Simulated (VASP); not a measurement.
Set up this calculation in VASP 6.6.1, as the native input.

```yaml
Task: single point
Functional: revPBE
Potentials_or_basis: VASP PAW PBE potentials, release 64 (Ca_sv, P, As)
Cutoff: 500 eV
k_mesh: 4 × 4 × 4
Occupations: gaussian, width 0.01 eV
Spin: no spin polarisation
Dipole_correction: no
Further_INCAR_settings: ALGO = Normal; EDIFF = 1e-06; NBANDS = 28
```

The structure of Ca3AsP lies in POSCAR:

```
Ca3AsP
1.0
    5.3338990000      0.0000000000      0.0000000000
    0.0000000000      5.3338990000      0.0000000000
    0.0000000000      0.0000000000      5.3338990000
Ca P As
3 1 1
Direct
    0.0000000000      0.5000000000      0.5000000000
    0.5000000000      0.0000000000      0.5000000000
    0.5000000000      0.5000000000      0.0000000000
    0.5000000000      0.5000000000      0.5000000000
    0.0000000000      0.0000000000      0.0000000000
```

The input as run:

INCAR

```
PREC = Accurate ; ENCUT = 500
EDIFF = 1E-6 ; ISMEAR = 0
SIGMA = 0.01 ; LREAL = False
LASPH = True ; NELM = 120
ALGO = Normal ; ISIF = 2
LWAVE = False ; LCHARG = False
GGA = RE ; NBANDS = 28
GGA_COMPAT = False
```

KPOINTS

```
Automatic mesh
0
Gamma
  4 4 4
```

Potentials or basis: VASP PAW PBE potentials, release 64 (Ca_sv, P, As).

Launch:

```sh
$ cat potpaw_PBE.64/Ca_sv/POTCAR potpaw_PBE.64/P/POTCAR potpaw_PBE.64/As/POTCAR > POTCAR
$ mpirun -np 1 vasp_std > vasp.out
```

It gave:

```yaml
Pressure: 1.0 GPa
Band_gap_on_the_k_mesh: 0.27 eV
```

Caveat: semilocal functionals underestimate gaps, and a narrow one can read as zero; the PAW data sets were made with another functional, which shifts forces and pressure a little.

Run time: 59 s on 1 thread of Intel Xeon 8481C, on a shared host, peak memory 0.25 GiB.
